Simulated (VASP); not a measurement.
# HgTe (F-43m) in VASP: notebook

Runs on HgTe. Level: PBEsol. Tasks: single point.

All numbers are computed with VASP 6.6.1; they aren't measurements. Logs are shortened: lines on timing, memory, paths and dates and some standing lists are left out, and cuts for length are marked.

## Step 1: The cell of the first run

It takes space group F-43m (No. 216, cubic). The conventional cell has a = 6.377 Å, b = 6.377 Å, c = 6.377 Å, α = 90.00°, β = 90.00°, γ = 90.00°. Within 3.6 Å of Hg (site symmetry -43m) lie 4 Te at 2.76 Å. Within 3.6 Å of Te (site symmetry -43m) lie 4 Hg at 2.76 Å.

## Step 2: Single point, PBEsol (32.41 Å³/atom)

File INCAR:

```
  PREC = Accurate
  ENCUT = 500
  EDIFF = 1E-6
  ISMEAR = 0
  SIGMA = 0.1
  LREAL = False
  LASPH = True
  NELM = 120
  ALGO = Normal
  ISIF = 2
  LWAVE = False
  LCHARG = True
  GGA = PS
  LELF = True
  LVHAR = True
  NBANDS = 16
  GGA_COMPAT = False
```

File KPOINTS:

```
regular mesh
0
Gamma
  12 12 12
```

File POSCAR:

```
HgTe
1.0
    0.0000000000      3.1882740357      3.1882740357
    3.1882740357      0.0000000000      3.1882740357
    3.1882740357      3.1882740357      0.0000000000
Hg Te
1 1
Direct
    0.0000000000      0.0000000000      0.0000000000
    0.2500000000      0.2500000000      0.2500000000
```

Potentials or basis: VASP PAW PBE potentials, release 64 (Hg, Te).

The run is started by

```sh
> cat potpaw_PBE.64/Hg/POTCAR potpaw_PBE.64/Te/POTCAR > POTCAR
> mpirun -np 1 vasp_std > vasp.out
```

OUTCAR:

```text
PREC = Accurate
   ENCUT = 500
   EDIFF = 1E-6
   ISMEAR = 0
   LREAL = False
   LASPH = True
   NELM = 120
   ISIF = 2
   GGA = PS

 ion  position               nearest neighbor table
   1  0.000  0.000  0.000-   2 2.76   2 2.76   2 2.76   2 2.76
   2  0.250  0.250  0.250-   1 2.76   1 2.76   1 2.76   1 2.76

  LATTYP: Found a face centered cubic cell.
 ALAT       =     6.3765480714

  Lattice vectors:

 A1 = (   0.0000000000,   3.1882740357,   3.1882740357)
 A2 = (   3.1882740357,   0.0000000000,   3.1882740357)
 A3 = (   3.1882740357,   3.1882740357,   0.0000000000)

Analysis of symmetry for initial positions (statically):
=====================================================================
 Subroutine PRICEL returns:
 Original cell was already a primitive cell.

 Routine SETGRP: Setting up the symmetry group for a
 face centered cubic supercell.

 Subroutine GETGRP returns: Found 24 space group operations
 (whereof 24 operations were pure point group operations)
 out of a pool of 48 trial point group operations.

The static configuration has the point symmetry T_d .

Analysis of symmetry for dynamics (positions and initial velocities):
=====================================================================
 Subroutine PRICEL returns:
 Original cell was already a primitive cell.

 Routine SETGRP: Setting up the symmetry group for a
 face centered cubic supercell.

 Subroutine GETGRP returns: Found 24 space group operations
 (whereof 24 operations were pure point group operations)
 out of a pool of 48 trial point group operations.

The dynamic configuration has the point symmetry T_d .

 Subroutine INISYM returns: Found 24 space group operations
 (whereof 24 operations are pure point group operations),
 and found     1 'primitive' translations

----------------------------------------------------------------------------------------

                                     Primitive cell

  volume of cell :      64.8182

  direct lattice vectors                    reciprocal lattice vectors
     0.000000000  3.188274036  3.188274036    -0.156824663  0.156824663  0.156824663
     3.188274036  0.000000000  3.188274036     0.156824663 -0.156824663  0.156824663
     3.188274036  3.188274036  0.000000000     0.156824663  0.156824663 -0.156824663

  length of vectors
     4.508900382  4.508900382  4.508900382     0.271628284  0.271628284  0.271628284

[... 78 lines left out ...]
   ENCUT  =  500.0 eV  36.75 Ry    6.06 a.u.   8.22  8.22  8.22*2*pi/ulx,y,z
   NELM   =    120;   NELMIN=  2; NELMDL= -5     # of ELM steps
   EDIFF  = 0.1E-05   stopping-criterion for ELM
   LREAL  =      F    real-space projection
   EDIFFG = 0.1E-04   stopping-criterion for IOM
   NSW    =      0    number of steps for IOM
   IBRION =     -1    ionic relax: 0-MD 1-quasi-New 2-CG
   NFREE  =      0    steps in history (QN), initial steepest desc. (CG)
   ISIF   =      2    stress and relaxation
   ISYM   =      2    0-nonsym 1-usesym 2-fastsym
   POTIM  = 0.5000    time-step for ionic-motion
   TEBEG  =    0.0;   TEEND  =   0.0 temperature during run
   PSTRESS=    0.0 pullay stress
   NELECT =      18.0000    total number of electrons
   NUPDOWN=      -1.0000    fix difference up-down
   EMIN   =  10.00;   EMAX   =-10.00  energy-range for DOS
   EFERMI =   0.00;   METHOD = LEGACY
   ISMEAR =     0;   SIGMA  =   0.10  broadening in eV -4-tet -1-fermi 0-gaus
   EFERMI_NEDOS =   21; number of points for ismear=-14 and -15
   IALGO  =     38    algorithm
   IMIX   =      4    mixing-type and parameters
     AMIX     =   0.40;   BMIX     =  1.00
     AMIX_MAG =   1.60;   BMIX_MAG =  1.00
  volume/ion in A,a.u.               =      32.41       218.71
  Fermi-wavevector in a.u.,A,eV,Ry     =   1.068071  2.018361 15.521188  1.140775
  Thomas-Fermi vector in A             =   2.203707
   LORBIT       =      0    0 simple, 1 ext, 2 COOP (PROOUT), +10 PAW based schemes
   GGA     = PS    functional components
   LHFCALC =     F    Hartree Fock is set to
   AEXX    =    0.0000 exact exchange contribution
   IVDW    =     0    specifies the selected vdW correction
   LEPSILON=     F    determine dielectric tensor
   LRPA    =     F    only Hartree local field effects (RPA)
 non-spin polarized calculation
 Gauss-broadening in eV      SIGMA  =   0.10
  energy-cutoff  :      500.00
  volume of cell :       64.82
 maximum number of plane-waves:      1676
 NGX is ok and might be reduce to    36

 number of electron      17.9999998 magnetization

 Free energy of the ion-electron system (eV)
  ---------------------------------------------------
  ext. energy  EPLUGINS =         0.00000000
  ---------------------------------------------------
  free energy    TOTEN  =        -4.33602967 eV

  energy without entropy =       -4.33588247  energy(sigma->0) =       -4.33595607

 E-fermi :   3.4545     XC(G=0):  -9.1258

 val. band max:        3.3976384446   @ k =   0.0000   0.0000   0.0000
 cond. band min:       3.8537683166   @ k =   0.0833   0.0000   0.0000
 fundamental gap:      0.4561298720
 Fermi energy:         3.4544511921

 k-point     1 :       0.0000    0.0000    0.0000
  band No.  band energies     occupation
      1      -8.9343      2.00000
      2      -4.1999      2.00000
      3      -4.1999      2.00000
      4      -4.1999      2.00000
      5      -3.6126      2.00000
      6      -3.6126      2.00000
[... 433 lines left out ...]
      3      -4.0127      2.00000
      4      -3.6359      2.00000
      5      -3.6011      2.00000
      6      -3.2784      2.00000
[... 8 lines left out ...]
     15      12.7241      0.00000
     16      12.9072      0.00000

 [... further k-points ...]

------------------------ aborting loop because EDIFF is reached ----------------------------------------

  FORCE on cell =-STRESS in cart. coord.  units (eV):
  Direction    XX          YY          ZZ          XY          YZ          ZX
  --------------------------------------------------------------------------------------
  -------------------------------------------------------------------------------------
  Total        1.2961150      1.2961150      1.2961150      0.0000000      0.0000000      0.0000000
  in kB       32.0373952     32.0373952     32.0373952      0.0000000      0.0000000      0.0000000
  external PRESSURE =      32.0373952 kB  Pullay stress =       0.0000000 kB

 VOLUME and BASIS-vectors are now :
 -----------------------------------------------------------------------------
  energy-cutoff  :      500.00
  volume of cell :       64.82
      direct lattice vectors                 reciprocal lattice vectors
     0.000000000  3.188274036  3.188274036    -0.156824663  0.156824663  0.156824663
     3.188274036  0.000000000  3.188274036     0.156824663 -0.156824663  0.156824663
     3.188274036  3.188274036  0.000000000     0.156824663  0.156824663 -0.156824663

 POSITION                                       TOTAL-FORCE (eV/Angst)
 -----------------------------------------------------------------------------------
      0.00000      0.00000      0.00000        -0.000000     -0.000000     -0.000000
      1.59414      1.59414      1.59414         0.000000      0.000000      0.000000
 -----------------------------------------------------------------------------------
    total drift:                                0.000000      0.000000      0.000000

  FREE ENERGIE OF THE ION-ELECTRON SYSTEM (eV)
  ---------------------------------------------------
  free  energy   TOTEN  =        -4.3360296677 eV

  energy  without entropy=       -4.3358824678  energy(sigma->0) =       -4.33595607
```

OSZICAR:

```text
N       E                     dE             d eps       ncg     rms          rms(c)
DAV:   1     0.102836497224E+03    0.10284E+03   -0.79057E+03  2328   0.948E+02
DAV:   2    -0.110903779596E+01   -0.10395E+03   -0.97525E+02  2704   0.227E+02
DAV:   3    -0.454887973951E+01   -0.34398E+01   -0.34311E+01  2856   0.426E+01
DAV:   4    -0.458066798997E+01   -0.31788E-01   -0.31786E-01  3464   0.373E+00
DAV:   5    -0.458076844063E+01   -0.10045E-03   -0.10045E-03  3000   0.180E-01    0.841E+00
DAV:   6    -0.435029738318E+01    0.23047E+00   -0.45057E-01  2720   0.944E+00    0.661E+00
DAV:   7    -0.433837961654E+01    0.11918E-01   -0.10741E-01  2640   0.230E+00    0.234E+00
DAV:   8    -0.433625444620E+01    0.21252E-02   -0.11905E-02  2568   0.128E+00    0.605E-01
DAV:   9    -0.433601799404E+01    0.23645E-03   -0.71338E-04  3016   0.313E-01    0.136E-01
DAV:  10    -0.433602434654E+01   -0.63525E-05   -0.76107E-05  2912   0.793E-02    0.513E-02
DAV:  11    -0.433603156648E+01   -0.72199E-05   -0.23750E-05  2864   0.424E-02    0.389E-02
DAV:  12    -0.433602969939E+01    0.18671E-05   -0.41699E-06  2536   0.197E-02    0.173E-02
DAV:  13    -0.433602966766E+01    0.31730E-07   -0.38279E-07  1464   0.344E-03
   1 F= -.43360297E+01 E0= -.43359561E+01  d E =-.147200E-03
```

It took 2 min on 1 thread of Intel Xeon (Emerald Rapids), shared host; peak memory 0.25 GiB.

Results:

* Free energy: -4.3360 eV
* Pressure: 3.2 GPa
* Band gap on the k mesh: zero (filled and empty bands touch)

Caveat: the cell stands under pressure; semilocal functionals underestimate gaps, and a narrow one can read as zero; the PAW data sets were made with another functional, which shifts forces and pressure a little; spin-orbit coupling is left out, which moves the levels of the heavy elements.

## Step 3: Single point, PBEsol (31.37 Å³/atom)

This run uses another cell than the first one, of 31.37 Å³/atom.

File INCAR:

```
  PREC = Accurate
  ENCUT = 500
  EDIFF = 1E-6
  ISMEAR = 0
  SIGMA = 0.1
  LREAL = F
  LASPH = T
  NELM = 120
  ALGO = Normal
  ISIF = 2
  LWAVE = F
  LCHARG = F
  GGA = PS
  NBANDS = 16
  GGA_COMPAT = F
```

File KPOINTS:

```
Automatic mesh
0
Gamma
  12 12 12
```

File POSCAR:

```
HgTe
1.0
    0.0000000000      3.1539888620      3.1539888620
    3.1539888620      0.0000000000      3.1539888620
    3.1539888620      3.1539888620      0.0000000000
Hg Te
1 1
Direct
    0.0000000000      0.0000000000      0.0000000000
    0.2500000000      0.2500000000      0.2500000000
```

Potentials or basis: VASP PAW PBE potentials, release 64 (Hg, Te).

The run is started by

```sh
> cat potpaw_PBE.64/Hg/POTCAR potpaw_PBE.64/Te/POTCAR > POTCAR
> mpirun -np 1 vasp_std > vasp.out
```

OUTCAR:

```text
PREC = Accurate
   ENCUT = 500
   EDIFF = 1E-6
   ISMEAR = 0
   LREAL = F
   LASPH = T
   NELM = 120
   ISIF = 2
   GGA = PS

 ion  position               nearest neighbor table
   1  0.000  0.000  0.000-   2 2.73   2 2.73   2 2.73   2 2.73
   2  0.250  0.250  0.250-   1 2.73   1 2.73   1 2.73   1 2.73

  LATTYP: Found a face centered cubic cell.
 ALAT       =     6.3079777240

  Lattice vectors:

 A1 = (   0.0000000000,   3.1539888620,   3.1539888620)
 A2 = (   3.1539888620,   0.0000000000,   3.1539888620)
 A3 = (   3.1539888620,   3.1539888620,   0.0000000000)

Analysis of symmetry for initial positions (statically):
=====================================================================
 Subroutine PRICEL returns:
 Original cell was already a primitive cell.

 Routine SETGRP: Setting up the symmetry group for a
 face centered cubic supercell.

 Subroutine GETGRP returns: Found 24 space group operations
 (whereof 24 operations were pure point group operations)
 out of a pool of 48 trial point group operations.

The static configuration has the point symmetry T_d .

Analysis of symmetry for dynamics (positions and initial velocities):
[... 162 lines left out ...]
 val. band max:        3.7681259086   @ k =   0.0000   0.0000   0.0000
 cond. band min:       4.2622592622   @ k =   0.0833   0.0000   0.0000
 fundamental gap:      0.4941333536
 Fermi energy:         3.8212477561

 k-point     1 :       0.0000    0.0000    0.0000
  band No.  band energies     occupation
      1      -8.8238      2.00000
      2      -4.0439      2.00000
      3      -4.0439      2.00000
      4      -4.0439      2.00000
      5      -3.4139      2.00000
      6      -3.4139      2.00000
[... 433 lines left out ...]
      3      -3.8433      2.00000
      4      -3.4417      2.00000
      5      -3.4019      2.00000
      6      -3.0670      2.00000
[... 8 lines left out ...]
     15      13.1191      0.00000
     16      13.3023      0.00000

 [... further k-points ...]

------------------------ aborting loop because EDIFF is reached ----------------------------------------

  FORCE on cell =-STRESS in cart. coord.  units (eV):
  Direction    XX          YY          ZZ          XY          YZ          ZX
  --------------------------------------------------------------------------------------
  -------------------------------------------------------------------------------------
  Total        2.0516670      2.0516670      2.0516670      0.0000000      0.0000000      0.0000000
  in kB       52.3850047     52.3850047     52.3850047      0.0000000      0.0000000      0.0000000
  external PRESSURE =      52.3850047 kB  Pullay stress =       0.0000000 kB

 VOLUME and BASIS-vectors are now :
 -----------------------------------------------------------------------------
  energy-cutoff  :      500.00
  volume of cell :       62.75
      direct lattice vectors                 reciprocal lattice vectors
     0.000000000  3.153988862  3.153988862    -0.158529412  0.158529412  0.158529412
     3.153988862  0.000000000  3.153988862     0.158529412 -0.158529412  0.158529412
     3.153988862  3.153988862  0.000000000     0.158529412  0.158529412 -0.158529412

 POSITION                                       TOTAL-FORCE (eV/Angst)
 -----------------------------------------------------------------------------------
      0.00000      0.00000      0.00000         0.000000      0.000000      0.000000
      1.57699      1.57699      1.57699        -0.000000     -0.000000     -0.000000
 -----------------------------------------------------------------------------------
    total drift:                               -0.000000     -0.000000     -0.000000

  FREE ENERGIE OF THE ION-ELECTRON SYSTEM (eV)
  ---------------------------------------------------
  free  energy   TOTEN  =        -4.2813655063 eV

  energy  without entropy=       -4.2812237958  energy(sigma->0) =       -4.28129465
```

OSZICAR:

```text
N       E                     dE             d eps       ncg     rms          rms(c)
DAV:   1     0.101901746630E+03    0.10190E+03   -0.79072E+03  2312   0.949E+02
DAV:   2    -0.116252824435E+01   -0.10306E+03   -0.96879E+02  2696   0.228E+02
DAV:   3    -0.450391127311E+01   -0.33414E+01   -0.33326E+01  2800   0.423E+01
DAV:   4    -0.453392923601E+01   -0.30018E-01   -0.30016E-01  3376   0.368E+00
DAV:   5    -0.453407213698E+01   -0.14290E-03   -0.14290E-03  3008   0.193E-01    0.904E+00
DAV:   6    -0.429696162491E+01    0.23711E+00   -0.45943E-01  2688   0.968E+00    0.702E+00
DAV:   7    -0.428384347833E+01    0.13118E-01   -0.11418E-01  2664   0.240E+00    0.239E+00
DAV:   8    -0.428158874160E+01    0.22547E-02   -0.13207E-02  2584   0.136E+00    0.635E-01
DAV:   9    -0.428135539136E+01    0.23335E-03   -0.73598E-04  2976   0.319E-01    0.153E-01
DAV:  10    -0.428136036588E+01   -0.49745E-05   -0.76735E-05  2968   0.791E-02    0.525E-02
DAV:  11    -0.428136779413E+01   -0.74283E-05   -0.26272E-05  2888   0.472E-02    0.455E-02
DAV:  12    -0.428136556182E+01    0.22323E-05   -0.48258E-06  2568   0.230E-02    0.187E-02
DAV:  13    -0.428136550625E+01    0.55570E-07   -0.47843E-07  1512   0.377E-03
   1 F= -.42813655E+01 E0= -.42812947E+01  d E =-.141710E-03
```

stdout:

```text
POSCAR found type information on POSCAR HgTe
 POSCAR found :  2 types and       2 ions
 scaLAPACK will be used
 -----------------------------------------------------------------------------
|                                                                             |
|                                                                             |
|     You enforced a specific xc type in the INCAR file but a different       |
|     I HOPE YOU KNOW WHAT YOU ARE DOING!                                     |
|                                                                             |
 -----------------------------------------------------------------------------

 LDA part: xc-table for (Slater+PW92), standard interpolation
 POSCAR, INCAR and KPOINTS ok, starting setup
 FFT: planning ... GRIDC
 FFT: planning ... GRID_SOFT
 FFT: planning ... GRID
 WAVECAR not read
 entering main loop
```

Wall time 79 s (1 thread of Intel Xeon (Emerald Rapids), shared host); peak memory 0.25 GiB.

Results:

```
Free energy            : -4.2814 eV
Pressure               : 5.2 GPa
Band gap on the k mesh : zero (filled and empty bands touch)
```

Levels at points of the mesh, in eV from the Fermi level:
| k point | band 5 | band 6 | band 7 | band 8 | band 9 | band 10 | band 11 | band 12 | band 13 | band 14 |
| --- | --- | --- | --- | --- | --- | --- | --- | --- | --- | --- |
| (0.00, 0.00, 0.00) | -7.24 | -7.24 | -0.68 | -0.05 | -0.05 | -0.05 | 3.98 | 3.98 | 3.98 | 6.20 |
| (0.50, 0.00, 0.00) | -7.21 | -6.89 | -6.11 | -1.21 | -1.21 | 0.58 | 4.84 | 4.84 | 6.59 | 7.93 |
| (0.50, 0.50, 0.00) | -7.16 | -6.70 | -5.94 | -2.68 | -2.68 | 1.73 | 2.12 | 8.33 | 9.07 | 9.07 |

Caveat: the cell stands under pressure; semilocal functionals underestimate gaps, and a narrow one can read as zero; the PAW data sets were made with another functional, which shifts forces and pressure a little; spin-orbit coupling is left out, which moves the levels of the heavy elements.

## Step 4: Single point, PBEsol (35.51 Å³/atom)

This run uses another cell than the first one, of 35.51 Å³/atom.

File INCAR:

```
ALGO = Normal
EDIFF = 1E-6
ENCUT = 500
GGA = PS
GGA_COMPAT = False
ISIF = 2
ISMEAR = 0
LASPH = True
LCHARG = False
LREAL = False
LWAVE = False
NBANDS = 16
NELM = 120
PREC = Accurate
SIGMA = 0.1
```

File KPOINTS:

```
k-points
0
Gamma
  12 12 12
```

File POSCAR:

```
HgTe
1.0
    0.0000000000      3.2869424442      3.2869424442
    3.2869424442      0.0000000000      3.2869424442
    3.2869424442      3.2869424442      0.0000000000
Hg Te
1 1
Direct
    0.0000000000      0.0000000000      0.0000000000
    0.2500000000      0.2500000000      0.2500000000
```

The run is started by

```sh
> cat potpaw_PBE.64/Hg/POTCAR potpaw_PBE.64/Te/POTCAR > POTCAR
> mpirun -np 1 vasp_std > vasp.out
```

It took 52 s on 1 thread of Intel Xeon 8481C, shared host; peak memory 0.26 GiB.

The run converged. Its results:

```yaml
Free_energy: -4.3714 eV
Pressure: -1.1 GPa
Band_gap_on_the_k_mesh: zero (filled and empty bands touch)
```

Levels at points of the mesh, in eV from the Fermi level:
```csv
k point,band 7,band 8,band 9,band 10,band 11,band 12
"(0.00, 0.00, 0.00)",-0.99,-0.07,-0.07,-0.07,4.20,4.20
"(0.50, 0.00, 0.00)",-5.28,-0.97,-0.97,0.57,4.96,4.96
"(0.50, 0.50, 0.00)",-5.26,-2.15,-2.15,1.79,2.45,7.85
```

Caveat: semilocal functionals underestimate gaps, and a narrow one can read as zero; the PAW data sets were made with another functional, which shifts forces and pressure a little; spin-orbit coupling is left out, which moves the levels of the heavy elements.

## Step 5: Overview

```csv
cell,gap on the mesh (eV),pressure (GPa)
"a = 4.509 Å, angles 60.0°, 2 atoms",none,3.2
"a = 4.460 Å, angles 60.0°, 2 atoms",none,5.2
"a = 4.648 Å, angles 60.0°, 2 atoms",none,-1.1
```

Alike in all rows: task single point; level PBEsol; potentials or basis VASP PAW PBE potentials, release 64 (Hg, Te); no spin polarisation; k mesh 12 × 12 × 12; cutoff (eV) 500; smearing gaussian 0.1 eV.

Caveats: semilocal functionals underestimate gaps, and a narrow one can read as zero; the PAW data sets were made with another functional, which shifts forces and pressure a little; spin-orbit coupling is left out, which moves the levels of the heavy elements; the cell stands under pressure (at least some runs).

Absolute energies hang on the potentials; compare differences alone.

The gap in the log of VASP goes by the Fermi energy; the results here count the filled bands.